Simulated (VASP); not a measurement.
# Ba2SrIn6Ir (R-3m) in VASP: single point with PBE

Aim: the single point of Ba2SrIn6Ir with PBE.

Program: VASP 6.6.1. These are calculated values, not measurements. Logs are shortened: lines on timing, memory, paths and dates and some standing lists are left out, and cuts for length are marked.

## 1. The cell of the first run

It takes space group R-3m (No. 166, trigonal). The conventional cell has a = 7.094 Å, b = 7.094 Å, c = 17.188 Å, α = 90.00°, β = 90.00°, γ = 120.00°. Ir (site symmetry -3m) has 6 In at 2.22 Å within 2.9 Å. Within 2.9 Å of In (site symmetry m) lie 1 Ir at 2.22 Å and 1 Sr at 2.78 Å. Within 4.6 Å of Ba (site symmetry 3m) lie 12 In at 3.52 to 3.56 Å and 4 Ir at 4.29 to 4.34 Å and 4 Sr at 4.31 to 4.34 Å. Within 3.7 Å of Sr (site symmetry -3m) lie 6 In at 2.78 Å.

## 2. Single point, PBE

Contents of INCAR:

```
ALGO = Normal
EDIFF = 1E-7
ENCUT = 520
GGA = PE
ISIF = 2
ISMEAR = 1
LASPH = T
LCHARG = F
LREAL = F
LWAVE = F
NBANDS = 70
NELM = 100
PREC = Accurate
SIGMA = 0.0857
```

Contents of KPOINTS:

```
k-points
0
Gamma
  6 6 6
```

Contents of POSCAR:

```
Ba2SrIn6Ir
1.0
    7.0424910000      0.0000000000      0.0000000000
    3.4700250000      6.1282650000      0.0000000000
    3.4700250000      2.0228490000      5.7847780000
Ir In Ba Sr
1 6 2 1
Direct
    0.5000000000      0.5000000000      0.5000000000
    0.7222000000      0.7222000000      0.2747000000
    0.2747000000      0.7222000000      0.7222000000
    0.7222000000      0.2747000000      0.7222000000
    0.2778000000      0.2778000000      0.7253000000
    0.2778000000      0.7253000000      0.2778000000
    0.7253000000      0.2778000000      0.2778000000
    0.2505000000      0.2505000000      0.2505000000
    0.7495000000      0.7495000000      0.7495000000
    0.0000000000      0.0000000000      0.0000000000
```

Potentials or basis: VASP PAW PBE potentials, release 64 (Ir, In_d, Ba_sv, Sr_sv).

Run with:

```sh
$ cat potpaw_PBE.64/Ir/POTCAR potpaw_PBE.64/In_d/POTCAR potpaw_PBE.64/Ba_sv/POTCAR potpaw_PBE.64/Sr_sv/POTCAR > POTCAR
$ mpirun -np 1 vasp_std > vasp.out
```

OUTCAR:

```text
EDIFF = 1E-7
   ENCUT = 520
   GGA = PE
   ISIF = 2
   ISMEAR = 1
   LASPH = T
   LREAL = F
   NELM = 100
   PREC = Accurate

 ion  position               nearest neighbor table
   1  0.500  0.500  0.500-   2 2.22   5 2.22   4 2.22   6 2.22   3 2.22   7 2.22
   2  0.722  0.722  0.275-   1 2.22  10 2.78   6 3.11   7 3.11   3 3.17   4 3.17   9 3.52   9 3.54
                             8 3.56   8 3.56   3 3.92   4 3.92   6 3.93   7 3.93
   3  0.275  0.722  0.722-   1 2.22  10 2.78   6 3.11   5 3.11   2 3.17   4 3.17   9 3.52   9 3.54
                             8 3.56   8 3.56   2 3.92   4 3.92   6 3.93   5 3.93
   4  0.722  0.275  0.722-   1 2.22  10 2.78   7 3.11   5 3.11   2 3.17   3 3.17   9 3.52   9 3.54
                             8 3.56   8 3.56   2 3.92   3 3.92   7 3.93   5 3.93
   5  0.278  0.278  0.725-   1 2.22  10 2.78   4 3.11   3 3.11   7 3.17   6 3.17   8 3.52   8 3.54
                             9 3.56   9 3.56   7 3.92   6 3.92   4 3.93   3 3.93
   6  0.278  0.725  0.278-   1 2.22  10 2.78   3 3.11   2 3.11   5 3.17   7 3.17   8 3.52   8 3.54
                             9 3.56   9 3.56   5 3.92   7 3.92   3 3.93   2 3.93
   7  0.725  0.278  0.278-   1 2.22  10 2.78   4 3.11   2 3.11   5 3.17   6 3.17   8 3.52   8 3.54
                             9 3.56   9 3.56   5 3.92   6 3.92   4 3.93   2 3.93
   8  0.251  0.251  0.251-   5 3.52   7 3.52   6 3.52   5 3.54   7 3.54   6 3.54   4 3.56   3 3.56
                             4 3.56   3 3.56   2 3.56   2 3.56  10 4.31  10 4.34  10 4.34  10 4.34
   9  0.749  0.749  0.749-   2 3.52   3 3.52   4 3.52   2 3.54   3 3.54   4 3.54   6 3.56   7 3.56
                             6 3.56   7 3.56   5 3.56   5 3.56  10 4.31  10 4.34  10 4.34  10 4.34
  10  0.000  0.000  0.000-   4 2.78   6 2.78   5 2.78   2 2.78   3 2.78   7 2.78   8 4.31   9 4.31
                             9 4.34   8 4.34   9 4.34   8 4.34   8 4.34   9 4.34

  LATTYP: Found a trigonal (rhomboedric) cell.
 ALAT       =     7.0424910000
 COS(alpha) =     0.4927268055

  Lattice vectors:

 A1 = (   7.0424910000,   0.0000000000,   0.0000000000)
 A2 = (   3.4700250000,   6.1282650000,   0.0000000000)
 A3 = (   3.4700250000,   2.0228490000,   5.7847780000)

Analysis of symmetry for initial positions (statically):
=====================================================================
 Subroutine PRICEL returns:
 Original cell was already a primitive cell.

 Routine SETGRP: Setting up the symmetry group for a
 trigonal (rhombohedral) supercell.

 Subroutine GETGRP returns: Found 12 space group operations
 (whereof 12 operations were pure point group operations)
 out of a pool of 12 trial point group operations.

The static configuration has the point symmetry D_3d.

Analysis of symmetry for dynamics (positions and initial velocities):
=====================================================================
 Subroutine PRICEL returns:
 Original cell was already a primitive cell.

 Routine SETGRP: Setting up the symmetry group for a
 trigonal (rhombohedral) supercell.

 Subroutine GETGRP returns: Found 12 space group operations
 (whereof 12 operations were pure point group operations)
 out of a pool of 12 trial point group operations.

The dynamic configuration has the point symmetry D_3d.

 Subroutine INISYM returns: Found 12 space group operations
 (whereof 12 operations are pure point group operations),
 and found     1 'primitive' translations

----------------------------------------------------------------------------------------

                                     Primitive cell

  volume of cell :     249.6609

  direct lattice vectors                    reciprocal lattice vectors
     7.042491000  0.000000000  0.000000000     0.141995212 -0.080402354 -0.057060982
     3.470025000  6.128265000  0.000000000     0.000000000  0.163178322 -0.057060981
     3.470025000  2.022849000  5.784778000     0.000000000  0.000000000  0.172867481

  length of vectors
     7.042491000  7.042492841  7.042488771     0.172867390  0.172867349  0.172867481

  position of ions in fractional coordinates (direct lattice)
     0.500000000  0.500000000  0.500000000
     0.722200000  0.722200000  0.274700000
     0.274700000  0.722200000  0.722200000
     0.722200000  0.274700000  0.722200000
     0.277800000  0.277800000  0.725300000
     0.277800000  0.725300000  0.277800000
     0.725300000  0.277800000  0.277800000
     0.250500000  0.250500000  0.250500000
     0.749500000  0.749500000  0.749500000
     0.000000000  0.000000000  0.000000000

  ion indices of the primitive-cell ions
   primitive index   ion index
                 1           1
                 2           2
                 3           3
                 4           4
                 5           5
                 6           6
                 7           7
                 8           8
                 9           9
                10          10

----------------------------------------------------------------------------------------

 KPOINTS: k-points

Automatic generation of k-mesh.
 Grid dimensions read from file:
 generate k-points for:    6    6    6

 Generating k-lattice:

  Cartesian coordinates                     Fractional coordinates (reciprocal lattice)
     0.023665869 -0.013400392 -0.009510164     0.166666667 -0.000000000  0.000000000
     0.000000000  0.027196387 -0.009510163     0.000000000  0.166666667  0.000000000
     0.000000000  0.000000000  0.028811247     0.000000000  0.000000000  0.166666667

  Length of vectors
     0.028811232  0.028811225  0.028811247

  Shift w.r.t. Gamma in fractional coordinates (k-lattice)
     0.000000000  0.000000000  0.000000000

 Subroutine IBZKPT returns following result:
 ===========================================

 Found     32 irreducible k-points:

 Following reciprocal coordinates:
            Coordinates               Weight
  0.000000  0.000000  0.000000      1.000000
  0.166667  0.000000  0.000000      6.000000
  0.333333 -0.000000  0.000000      6.000000
  0.500000 -0.000000  0.000000      3.000000
  0.166667  0.166667  0.000000      6.000000
  0.333333  0.166667  0.000000     12.000000
[... 16 lines left out ...]
  0.500000  0.500000  0.166667      6.000000
 -0.333333  0.500000  0.166667     12.000000
 [... further k-points ...]
   k-points           NKPTS =     32   k-points in BZ     NKDIM =     32   number of bands    NBANDS=     70
   number of dos      NEDOS =    301   number of ions     NIONS =     10
   total plane-waves  NPLWV = 157464
   dimension x,y,z NGX =    54 NGY =   54 NGZ =   54
   dimension x,y,z NGXF=   108 NGYF=  108 NGZF=  108
   ions per type =               1   6   2   1
   NGX,Y,Z   is equivalent  to a cutoff of  12.75, 12.75, 12.75 a.u.
   NGXF,Y,Z  is equivalent  to a cutoff of  25.49, 25.49, 25.49 a.u.
 SYSTEM =  unknown system
   PREC   = accura    normal or accurate (medium, high low for compatibility)
   ISTART =      0    job   : 0-new  1-cont  2-samecut
   ICHARG =      2    charge: 1-file 2-atom 10-const
   ISPIN  =      1    spin polarized calculation?
   LNONCOLLINEAR =      F non collinear calculations
   LSORBIT =      F    spin-orbit coupling
   LASPH  =      T    aspherical Exc in radial PAW
   ENCUT  =  520.0 eV  38.22 Ry    6.18 a.u.  13.09 13.09 13.09*2*pi/ulx,y,z
   NELM   =    100;   NELMIN=  2; NELMDL= -5     # of ELM steps
   EDIFF  = 0.1E-06   stopping-criterion for ELM
   LREAL  =      F    real-space projection
   EDIFFG = 0.1E-05   stopping-criterion for IOM
   NSW    =      0    number of steps for IOM
   IBRION =     -1    ionic relax: 0-MD 1-quasi-New 2-CG
   NFREE  =      0    steps in history (QN), initial steepest desc. (CG)
   ISIF   =      2    stress and relaxation
   ISYM   =      2    0-nonsym 1-usesym 2-fastsym
   POTIM  = 0.5000    time-step for ionic-motion
   TEBEG  =    0.0;   TEEND  =   0.0 temperature during run
   PSTRESS=    0.0 pullay stress
   NELECT =     117.0000    total number of electrons
   NUPDOWN=      -1.0000    fix difference up-down
   EMIN   =  10.00;   EMAX   =-10.00  energy-range for DOS
   EFERMI =   0.00;   METHOD = LEGACY
   ISMEAR =     1;   SIGMA  =   0.09  broadening in eV -4-tet -1-fermi 0-gaus
   EFERMI_NEDOS =   21; number of points for ismear=-14 and -15
   IALGO  =     38    algorithm
   IMIX   =      4    mixing-type and parameters
     AMIX     =   0.40;   BMIX     =  1.00
     AMIX_MAG =   1.60;   BMIX_MAG =  1.00
  volume/ion in A,a.u.               =      24.97       168.48
  Fermi-wavevector in a.u.,A,eV,Ry     =   1.271608  2.402991 22.000445  1.616987
  Thomas-Fermi vector in A             =   2.404532
   LORBIT       =      0    0 simple, 1 ext, 2 COOP (PROOUT), +10 PAW based schemes
   GGA     = PE    functional components
   LHFCALC =     F    Hartree Fock is set to
   AEXX    =    0.0000 exact exchange contribution
   IVDW    =     0    specifies the selected vdW correction
   LEPSILON=     F    determine dielectric tensor
   LRPA    =     F    only Hartree local field effects (RPA)
 non-spin polarized calculation
 Methfessel and Paxton  Order N= 1 SIGMA  =   0.09
  energy-cutoff  :      520.00
  volume of cell :      249.66
 maximum number of plane-waves:      6745
 NGX is ok and might be reduce to    54

 number of electron     117.0000008 magnetization

 Free energy of the ion-electron system (eV)
  ---------------------------------------------------
  ext. energy  EPLUGINS =         0.00000000
  ---------------------------------------------------
  free energy    TOTEN  =       -19.06868216 eV

  energy without entropy =      -19.06386579  energy(sigma->0) =      -19.06707670

 E-fermi :   6.7636     XC(G=0): -10.4080

 val. band max:        6.7623234656   @ k =   0.3333  -0.0000   0.0000
 cond. band min:       6.7648482500   @ k =   0.5000   0.5000   0.3333
 fundamental gap:      0.0025247845
 Fermi energy:         6.7635737975

 k-point     1 :       0.0000    0.0000    0.0000
  band No.  band energies     occupation
      1     -27.1708      2.00000
      2     -20.7456      2.00000
      3     -20.7331      2.00000
      4      -9.8631      2.00000
      5      -9.8585      2.00000
      6      -9.8585      2.00000
[... 62 lines left out ...]
     69      10.3827      0.00000
     70      11.2921      0.00000

 k-point     2 :       0.1667    0.0000    0.0000
  band No.  band energies     occupation
      1     -27.1708      2.00000
      2     -20.7446      2.00000
      3     -20.7337      2.00000
      4      -9.8755      2.00000
      5      -9.8724      2.00000
      6      -9.8693      2.00000
[... 62 lines left out ...]
     69      10.9996      0.00000
     70      11.2102      0.00000

 k-point     3 :       0.3333   -0.0000    0.0000
  band No.  band energies     occupation
      1     -27.1708      2.00000
      2     -20.7420      2.00000
      3     -20.7357      2.00000
      4      -9.9014      2.00000
      5      -9.8963      2.00000
      6      -9.8898      2.00000
[... 1522 lines left out ...]
     69      10.4459      0.00000
     70      10.8567      0.00000

 k-point    24 :      -0.3333    0.5000    0.1667
  band No.  band energies     occupation
      1     -27.1707      2.00000
      2     -20.7394      2.00000
      3     -20.7373      2.00000
      4      -9.8933      2.00000
      5      -9.8536      2.00000
      6      -9.8472      2.00000
[... 62 lines left out ...]
     69      10.4934      0.00000
     70      10.7971      0.00000

 [... further k-points ...]
[... 5 lines left out ...]
  --------------------------------------------------------------------------------------
  -------------------------------------------------------------------------------------
  Total       60.8171626     61.3640279     61.5036333     -0.4828606     -0.1997666     -0.3426821
  in kB      390.2889020    393.7983635    394.6942688     -3.0987160     -1.2819851     -2.1991331
  external PRESSURE =     392.9271781 kB  Pullay stress =       0.0000000 kB

 VOLUME and BASIS-vectors are now :
 -----------------------------------------------------------------------------
  energy-cutoff  :      520.00
  volume of cell :      249.66
      direct lattice vectors                 reciprocal lattice vectors
     7.042491000  0.000000000  0.000000000     0.141995212 -0.080402354 -0.057060982
     3.470025000  6.128265000  0.000000000     0.000000000  0.163178322 -0.057060981
     3.470025000  2.022849000  5.784778000     0.000000000  0.000000000  0.172867481

 POSITION                                       TOTAL-FORCE (eV/Angst)
 -----------------------------------------------------------------------------------
      6.99127      4.07556      2.89239        -0.000000      0.000000     -0.000000
      8.54535      4.98151      1.58908         5.577187      3.251218     -4.577453
      6.94668      5.88673      4.17777        -0.078080      6.453418      4.579937
      8.54535      3.14434      4.17777         5.577187     -3.247717      4.579937
      5.43719      3.16960      4.19570        -5.577187     -3.251218      4.577453
      5.43719      5.00678      1.60701        -5.577187      3.247717     -4.579937
      7.03586      2.26438      1.60701         0.078080     -6.453418     -4.579937
      3.50263      2.04185      1.44909         0.060440      0.035233      0.025005
     10.47991      6.10926      4.33569        -0.060440     -0.035233     -0.025005
      0.00000      0.00000      0.00000        -0.000000      0.000000     -0.000000
 -----------------------------------------------------------------------------------
    total drift:                                0.000000      0.000000      0.000000

  FREE ENERGIE OF THE ION-ELECTRON SYSTEM (eV)
  ---------------------------------------------------
  free  energy   TOTEN  =       -19.0686821553 eV

  energy  without entropy=      -19.0638657925  energy(sigma->0) =      -19.06707670
```

Run time: 24 min. Hardware: 1 thread of Intel Xeon (Emerald Rapids), shared host; peak memory 0.73 GiB.

What came out:

```yaml
Free_energy: -19.0687 eV
Pressure: 39.3 GPa
Largest_force: 7.914 eV/Å
Band_gap_on_the_k_mesh: zero (an odd number of electrons rules out a gap without spin polarisation)
```

Forces on the atoms (eV/Å):
```
Ir   0.000  0.000  0.000
In   5.577  3.251 -4.577
In  -0.078  6.453  4.580
In   5.577 -3.248  4.580
In  -5.577 -3.251  4.577
In  -5.577  3.248 -4.580
In   0.078 -6.453 -4.580
Ba   0.060  0.035  0.025
Ba  -0.060 -0.035 -0.025
Sr   0.000  0.000  0.000
```

Stress tensor (GPa, compression positive):
```
39.03 -0.31 -0.22
-0.31 39.38 -0.13
-0.22 -0.13 39.47
```

Levels at points of the mesh, in eV from the Fermi level:
```tsv
k point	band 54	band 55	band 56	band 57	band 58	band 59	band 60	band 61	band 62	band 63
(0.00, 0.00, 0.00)	-2.00	-0.45	-0.45	-0.41	-0.07	-0.07	-0.02	2.73	2.85	2.85
(0.50, 0.00, 0.00)	-1.56	-1.41	-0.50	-0.42	0.22	0.24	0.47	0.50	1.00	1.14
(0.50, 0.50, 0.00)	-1.21	-1.05	-0.64	-0.62	-0.44	0.33	0.35	1.43	1.93	1.98
(0.50, 0.50, 0.50)	-1.57	-1.48	-0.42	-0.42	0.22	0.22	0.43	0.43	1.17	1.29
```

Caveat: the cell stands under pressure; spin-orbit coupling is left out, which moves the levels of the heavy elements; forces of over 1 eV/Å act on the atoms, so gaps and moduli don't describe the material at rest.
